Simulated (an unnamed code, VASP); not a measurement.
YMn3: VASP beside the unnamed code

```
Y Mn
1.0
     4.00622    0.00000    0.00000
     0.00000    4.00622    0.00000
     0.00000    0.00000    4.00622
Y Mn
1 3
Cartesian
  0.0000 0.0000 0.0000
  0.0000 2.0031 2.0031
  2.0031 0.0000 2.0031
  2.0031 2.0031 0.0000
```

Alike in both runs: task single point; functional PBE; k mesh 4 × 4 × 4; occupations gaussian, width 0.1 eV; collinear spin.

|  | VASP | unnamed code |
| --- | --- | --- |
| version | VASP 6.6.1 | unnamed code |
| potentials or method | VASP PAW PBE potentials, release 64 (Y_sv, Mn_pv) | scalar-relativistic, plane waves, PAW |
| plane-wave cutoff (eV) | 500 | 420 |
| valence electrons in the cell | 50 | 56 |

The unnamed code gave:

```
gap on the k mesh at the Fermi level (eV)                     : none
pressure (GPa)                                                : 6.2
net moment per atom (μB)                                      : 2.40
size of the moment on the site where the two differ most (μB) : 3.17
```

Q: Which values does VASP return?

A: gap on the k mesh at the Fermi level (eV): none; pressure (GPa): 6.1; net moment per atom (μB): 2.40; size of the moment on the site where the two differ most (μB): 3.13.

Site moments also hang on the region over which each program counts them. A gap of «none» marks a metal or a gap that the smearing closes. VASP's potentials hold 50 valence electrons a cell and the unnamed code's 56, so a difference there can come from the potentials and not from the codes.

The k mesh is coarse, so the values compare programs but aren't converged.

Run times:

|  | VASP | unnamed code |
| --- | --- | --- |
| wall time | not given | 5.8 s |
| run on | 1 core | 1 thread |
| processor | AMD EPYC 7R13 (Zen 3) | Intel Xeon Platinum 8259CL (Skylake/Cascade Lake) |
| launch command | `mpirun -np 1 vasp_std > vasp.out` | `dft run input.yaml --threads 1 --pin off --max-ram 2560MiB --backend cpu --events-out ev --progress --plain --runs-dir out` |

Each run was timed once on a shared host, so it is rough. A time includes anything else that the run computed. The unnamed code was a development build.
